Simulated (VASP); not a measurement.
# ZrB (Fm-3m) in VASP: single point with PBE

Aim: the single point of ZrB with PBE.

All numbers are computed with VASP 6.6.1; they aren't measurements. Logs are shortened: lines on timing, memory, paths and dates and some standing lists are left out, and cuts for length are marked.

### Step 1. The cell of the first run

Symmetry: Fm-3m, No. 225, cubic system. The conventional cell has a = 4.650 Å, b = 4.650 Å, c = 4.650 Å, α = 90.00°, β = 90.00°, γ = 90.00°. Within 3.1 Å of Zr (site symmetry m-3m) lie 6 B at 2.33 Å. Within 3.1 Å of B (site symmetry m-3m) lie 6 Zr at 2.33 Å.

### Step 2. Single point, PBE

Input file INCAR:

```
ALGO = Normal
EDIFF = 1E-6
ENCUT = 500
GGA = PE
GGA_COMPAT = F
ISIF = 2
ISMEAR = 0
ISYM = 0
LASPH = T
LCHARG = F
LREAL = F
LWAVE = F
NBANDS = 74
NELM = 120
PREC = Accurate
SIGMA = 0.1
```

Input file KPOINTS:

```
Automatic mesh
0
Gamma
  4 4 4
  0.5 0.5 0.5
```

Input file POSCAR:

```
ZrB
1.0
    0.0000000000      4.6500000000     -4.6500000000
   -4.6500000000      0.0000000000     -4.6500000000
   -4.6500000000      4.6500000000      0.0000000000
Zr B
8 8
Direct
    0.5000000000      0.5000000000      0.0000000000
    0.0000000000      0.5000000000      0.0000000000
    0.5000000000      0.0000000000      0.0000000000
    0.0000000000      0.0000000000      0.0000000000
    0.5000000000      0.5000000000      0.5000000000
    0.0000000000      0.5000000000      0.5000000000
    0.5000000000      0.0000000000      0.5000000000
    0.0000000000      0.0000000000      0.5000000000
    0.7500000000      0.7500000000      0.2500000000
    0.2500000000      0.7500000000      0.2500000000
    0.7500000000      0.2500000000      0.2500000000
    0.2500000000      0.2500000000      0.2500000000
    0.7500000000      0.7500000000      0.7500000000
    0.2500000000      0.7500000000      0.7500000000
    0.7500000000      0.2500000000      0.7500000000
    0.2500000000      0.2500000000      0.7500000000
```

Potentials or basis: VASP PAW PBE potentials, release 64 (Zr_sv, B).

The run is started by

```console
$ cat potpaw_PBE.64/Zr_sv/POTCAR potpaw_PBE.64/B/POTCAR > POTCAR
$ mpirun -np 1 vasp_std > vasp.out
```

OUTCAR:

```text
EDIFF = 1E-6
   ENCUT = 500
   GGA = PE
   ISIF = 2
   ISMEAR = 0
   ISYM = 0
   LASPH = T
   LREAL = F
   NELM = 120
   PREC = Accurate

 ion  position               nearest neighbor table
   1  0.500  0.500  0.000-  10 2.33  11 2.33  12 2.33  13 2.33  14 2.33  15 2.33   2 3.29   3 3.29
                             5 3.29   5 3.29   6 3.29   7 3.29   3 3.29   4 3.29   7 3.29   2 3.29
   2  0.000  0.500  0.000-   9 2.33  11 2.33  12 2.33  13 2.33  14 2.33  16 2.33   1 3.29   4 3.29
                             6 3.29   5 3.29   6 3.29   8 3.29   3 3.29   4 3.29   8 3.29   1 3.29
   3  0.500  0.000  0.000-   9 2.33  10 2.33  12 2.33  13 2.33  15 2.33  16 2.33   1 3.29   4 3.29
                             7 3.29   5 3.29   7 3.29   8 3.29   1 3.29   2 3.29   5 3.29   2 3.29
   4  0.000  0.000  0.000-   9 2.33  10 2.33  11 2.33  14 2.33  15 2.33  16 2.33   2 3.29   3 3.29
                             8 3.29   6 3.29   7 3.29   8 3.29   1 3.29   2 3.29   6 3.29   1 3.29
   5  0.500  0.500  0.500-   9 2.33  10 2.33  11 2.33  14 2.33  15 2.33  16 2.33   1 3.29   6 3.29
                             7 3.29   1 3.29   2 3.29   3 3.29   3 3.29   7 3.29   8 3.29   2 3.29
   6  0.000  0.500  0.500-   9 2.33  10 2.33  12 2.33  13 2.33  15 2.33  16 2.33   2 3.29   5 3.29
                             8 3.29   1 3.29   2 3.29   4 3.29   4 3.29   7 3.29   8 3.29   1 3.29
   7  0.500  0.000  0.500-   9 2.33  11 2.33  12 2.33  13 2.33  14 2.33  16 2.33   3 3.29   5 3.29
                             8 3.29   1 3.29   3 3.29   4 3.29   1 3.29   5 3.29   6 3.29   4 3.29
   8  0.000  0.000  0.500-  10 2.33  11 2.33  12 2.33  13 2.33  14 2.33  15 2.33   4 3.29   6 3.29
                             7 3.29   2 3.29   3 3.29   4 3.29   2 3.29   5 3.29   6 3.29   3 3.29
   9  0.750  0.750  0.250-   2 2.33   3 2.33   4 2.33   5 2.33   6 2.33   7 2.33
  10  0.250  0.750  0.250-   1 2.33   3 2.33   4 2.33   5 2.33   6 2.33   8 2.33
  11  0.750  0.250  0.250-   1 2.33   2 2.33   4 2.33   5 2.33   7 2.33   8 2.33
  12  0.250  0.250  0.250-   1 2.33   2 2.33   3 2.33   6 2.33   7 2.33   8 2.33
  13  0.750  0.750  0.750-   1 2.33   2 2.33   3 2.33   6 2.33   7 2.33   8 2.33
  14  0.250  0.750  0.750-   1 2.33   2 2.33   4 2.33   5 2.33   7 2.33   8 2.33
  15  0.750  0.250  0.750-   1 2.33   3 2.33   4 2.33   5 2.33   6 2.33   8 2.33
  16  0.250  0.250  0.750-   2 2.33   3 2.33   4 2.33   5 2.33   6 2.33   7 2.33

IMPORTANT INFORMATION: All symmetrisations will be switched off!
NOSYMM: (Re-)initialisation of all symmetry stuff for point group C_1.

----------------------------------------------------------------------------------------

                                     Primitive cell

  volume of cell :     201.0893

  direct lattice vectors                    reciprocal lattice vectors
     0.000000000  4.650000000 -4.650000000     0.107526882  0.107526882 -0.107526882
    -4.650000000  0.000000000 -4.650000000    -0.107526882 -0.107526882 -0.107526882
    -4.650000000  4.650000000  0.000000000    -0.107526882  0.107526882  0.107526882

  length of vectors
     6.576093065  6.576093065  6.576093065     0.186242022  0.186242022  0.186242022

  position of ions in fractional coordinates (direct lattice)
     0.500000000  0.500000000  0.000000000
     0.000000000  0.500000000  0.000000000
     0.500000000  0.000000000  0.000000000
     0.000000000  0.000000000  0.000000000
     0.500000000  0.500000000  0.500000000
     0.000000000  0.500000000  0.500000000
[... 8 lines left out ...]
     0.750000000  0.250000000  0.750000000
     0.250000000  0.250000000  0.750000000

  ion indices of the primitive-cell ions
   primitive index   ion index
                 1           1
                 2           2
                 3           3
                 4           4
                 5           5
                 6           6
[... 8 lines left out ...]
                15          15
                16          16

----------------------------------------------------------------------------------------

 KPOINTS: Automatic mesh

Automatic generation of k-mesh.
 Grid dimensions read from file:
 generate k-points for:    4    4    4

 Generating k-lattice:

  Cartesian coordinates                     Fractional coordinates (reciprocal lattice)
     0.026881720  0.026881720 -0.026881720     0.250000000  0.000000000  0.000000000
    -0.026881720 -0.026881720 -0.026881720     0.000000000  0.250000000  0.000000000
    -0.026881720  0.026881720  0.026881720     0.000000000  0.000000000  0.250000000

  Length of vectors
     0.046560506  0.046560506  0.046560506

  Shift w.r.t. Gamma in fractional coordinates (k-lattice)
     0.500000000  0.500000000  0.500000000

 Subroutine IBZKPT returns following result:
 ===========================================

 Found    128 irreducible k-points:

 Following reciprocal coordinates:
            Coordinates               Weight
  0.125000  0.125000  0.125000      2.000000
  0.125000  0.000000  0.000000      2.000000
  0.000000  0.000000 -0.125000      2.000000
  0.000000  0.125000  0.000000      2.000000
  0.375000  0.125000  0.125000      2.000000
  0.125000  0.375000  0.125000      2.000000
[... 16 lines left out ...]
  0.000000  0.500000 -0.125000      2.000000
  0.500000  0.000000 -0.125000      2.000000
 [... further k-points ...]
   k-points           NKPTS =    128   k-points in BZ     NKDIM =    128   number of bands    NBANDS=     74
   number of dos      NEDOS =    301   number of ions     NIONS =     16
   total plane-waves  NPLWV = 110592
   dimension x,y,z NGX =    48 NGY =   48 NGZ =   48
   dimension x,y,z NGXF=    96 NGYF=   96 NGZF=   96
   ions per type =               8   8
   NGX,Y,Z   is equivalent  to a cutoff of  12.13, 12.13, 12.13 a.u.
   NGXF,Y,Z  is equivalent  to a cutoff of  24.27, 24.27, 24.27 a.u.
 SYSTEM =  unknown system
   PREC   = accura    normal or accurate (medium, high low for compatibility)
   ISTART =      0    job   : 0-new  1-cont  2-samecut
   ICHARG =      2    charge: 1-file 2-atom 10-const
   ISPIN  =      1    spin polarized calculation?
   LNONCOLLINEAR =      F non collinear calculations
   LSORBIT =      F    spin-orbit coupling
   LASPH  =      T    aspherical Exc in radial PAW
   ENCUT  =  500.0 eV  36.75 Ry    6.06 a.u.  11.99 11.99 11.99*2*pi/ulx,y,z
   NELM   =    120;   NELMIN=  2; NELMDL= -5     # of ELM steps
   EDIFF  = 0.1E-05   stopping-criterion for ELM
   LREAL  =      F    real-space projection
   EDIFFG = 0.1E-04   stopping-criterion for IOM
   NSW    =      0    number of steps for IOM
   IBRION =     -1    ionic relax: 0-MD 1-quasi-New 2-CG
   NFREE  =      0    steps in history (QN), initial steepest desc. (CG)
   ISIF   =      2    stress and relaxation
   ISYM   =      0    0-nonsym 1-usesym 2-fastsym
   POTIM  = 0.5000    time-step for ionic-motion
   TEBEG  =    0.0;   TEEND  =   0.0 temperature during run
   PSTRESS=    0.0 pullay stress
   NELECT =     120.0000    total number of electrons
   NUPDOWN=      -1.0000    fix difference up-down
   EMIN   =  10.00;   EMAX   =-10.00  energy-range for DOS
   EFERMI =   0.00;   METHOD = LEGACY
   ISMEAR =     0;   SIGMA  =   0.10  broadening in eV -4-tet -1-fermi 0-gaus
   EFERMI_NEDOS =   21; number of points for ismear=-14 and -15
   IALGO  =     38    algorithm
   IMIX   =      4    mixing-type and parameters
     AMIX     =   0.40;   BMIX     =  1.00
     AMIX_MAG =   1.60;   BMIX_MAG =  1.00
  volume/ion in A,a.u.               =      12.57        84.81
  Fermi-wavevector in a.u.,A,eV,Ry     =   1.378285  2.604581 25.846565  1.899669
  Thomas-Fermi vector in A             =   2.503360
   LORBIT       =      0    0 simple, 1 ext, 2 COOP (PROOUT), +10 PAW based schemes
   GGA     = PE    functional components
   LHFCALC =     F    Hartree Fock is set to
   AEXX    =    0.0000 exact exchange contribution
   IVDW    =     0    specifies the selected vdW correction
   LEPSILON=     F    determine dielectric tensor
   LRPA    =     F    only Hartree local field effects (RPA)
 non-spin polarized calculation
 Gauss-broadening in eV      SIGMA  =   0.10
  energy-cutoff  :      500.00
  volume of cell :      201.09
 maximum number of plane-waves:      5114
   NGX = 23   NGY = 23   NGZ = 23

 number of electron     120.0000002 magnetization

 Free energy of the ion-electron system (eV)
  ---------------------------------------------------
  ext. energy  EPLUGINS =         0.00000000
  ---------------------------------------------------
  free energy    TOTEN  =      -124.70293262 eV

  energy without entropy =     -124.66313833  energy(sigma->0) =     -124.68303547

 E-fermi :   9.0076     XC(G=0): -12.2211

 val. band max:        9.0044376443   @ k =  -0.3750   0.1250   0.1250
 cond. band min:       9.0557151423   @ k =   0.1250   0.3750   0.3750
 fundamental gap:      0.0512774980
 Fermi energy:         9.0075619198

 k-point     1 :       0.1250    0.1250    0.1250
  band No.  band energies     occupation
      1     -37.7504      2.00000
      2     -37.6393      2.00000
      3     -37.6331      2.00000
      4     -37.6331      2.00000
      5     -37.6331      2.00000
      6     -37.5956      2.00000
[... 64 lines left out ...]
     71      13.9899      0.00000
     72      13.9899      0.00000

 k-point     2 :       0.1250    0.0000    0.0000
  band No.  band energies     occupation
      1     -37.7504      2.00000
      2     -37.6393      2.00000
      3     -37.6331      2.00000
      4     -37.6331      2.00000
      5     -37.6331      2.00000
      6     -37.5956      2.00000
[... 64 lines left out ...]
     71      13.9899      0.00000
     72      13.9899      0.00000

 k-point     3 :       0.0000    0.0000   -0.1250
  band No.  band energies     occupation
      1     -37.7504      2.00000
      2     -37.6393      2.00000
      3     -37.6331      2.00000
      4     -37.6331      2.00000
      5     -37.6331      2.00000
      6     -37.5956      2.00000
[... 1564 lines left out ...]
     71      12.4931      0.00000
     72      12.8811      0.00000

 k-point    24 :       0.5000    0.0000   -0.1250
  band No.  band energies     occupation
      1     -37.6999      2.00000
      2     -37.6845      2.00000
      3     -37.6253      2.00000
      4     -37.6222      2.00000
      5     -37.6222      2.00000
      6     -37.6097      2.00000
[... 64 lines left out ...]
     71      12.4931      0.00000
     72      12.8811      0.00000

 [... further k-points ...]

 [bands above 72 left out]

------------------------ aborting loop because EDIFF is reached ----------------------------------------

  FORCE on cell =-STRESS in cart. coord.  units (eV):
  Direction    XX          YY          ZZ          XY          YZ          ZX
  --------------------------------------------------------------------------------------
  -------------------------------------------------------------------------------------
  Total       43.6831030     43.6830692     43.6830651      0.0000078     -0.0000337      0.0000339
  in kB      348.0448473    348.0445778    348.0445455      0.0000621     -0.0002685      0.0002702
  external PRESSURE =     348.0446569 kB  Pullay stress =       0.0000000 kB

 VOLUME and BASIS-vectors are now :
 -----------------------------------------------------------------------------
  energy-cutoff  :      500.00
  volume of cell :      201.09
      direct lattice vectors                 reciprocal lattice vectors
     0.000000000  4.650000000 -4.650000000     0.107526882  0.107526882 -0.107526882
    -4.650000000  0.000000000 -4.650000000    -0.107526882 -0.107526882 -0.107526882
    -4.650000000  4.650000000  0.000000000    -0.107526882  0.107526882  0.107526882

 POSITION                                       TOTAL-FORCE (eV/Angst)
 -----------------------------------------------------------------------------------
     -2.32500      2.32500     -4.65000         0.000027     -0.000040     -0.000027
     -2.32500      0.00000     -2.32500         0.000022     -0.000031     -0.000042
      0.00000      2.32500     -2.32500         0.000028     -0.000023     -0.000028
      0.00000      0.00000      0.00000         0.000041     -0.000028     -0.000023
     -4.65000      4.65000     -4.65000        -0.000042      0.000033      0.000023
     -4.65000      2.32500     -2.32500        -0.000029      0.000021      0.000032
[... 8 lines left out ...]
     -4.65000      6.97500     -4.65000        -0.000015      0.000005     -0.000006
     -4.65000      4.65000     -2.32500         0.000009     -0.000006      0.000005
 -----------------------------------------------------------------------------------
    total drift:                               -0.000003      0.000002      0.000004

  FREE ENERGIE OF THE ION-ELECTRON SYSTEM (eV)
  ---------------------------------------------------
  free  energy   TOTEN  =      -124.7029326189 eV

  energy  without entropy=     -124.6631383306  energy(sigma->0) =     -124.68303547
```

Run time: 44 min. Hardware: 1 thread of Oxide Virtual Turin-like, shared host; peak memory 1.1 GiB.

What came out:

| Quantity | Value |
| --- | --- |
| Free energy | -124.7029 eV |
| Pressure | 34.8 GPa |
| Band gap on the k mesh | zero (bands 60 and 61 overlap by 2.15 eV) |

Levels at points of the mesh, in eV from the Fermi level:
| k point | band 57 | band 58 | band 59 | band 60 | band 61 | band 62 |
| --- | --- | --- | --- | --- | --- | --- |
| (0.12, 0.12, 0.12) | -0.41 | -0.41 | 1.59 | 1.89 | 1.89 | 2.21 |

Caveat: the cell stands under pressure.

The gap in the log of VASP goes by the Fermi energy; the results here count the filled bands.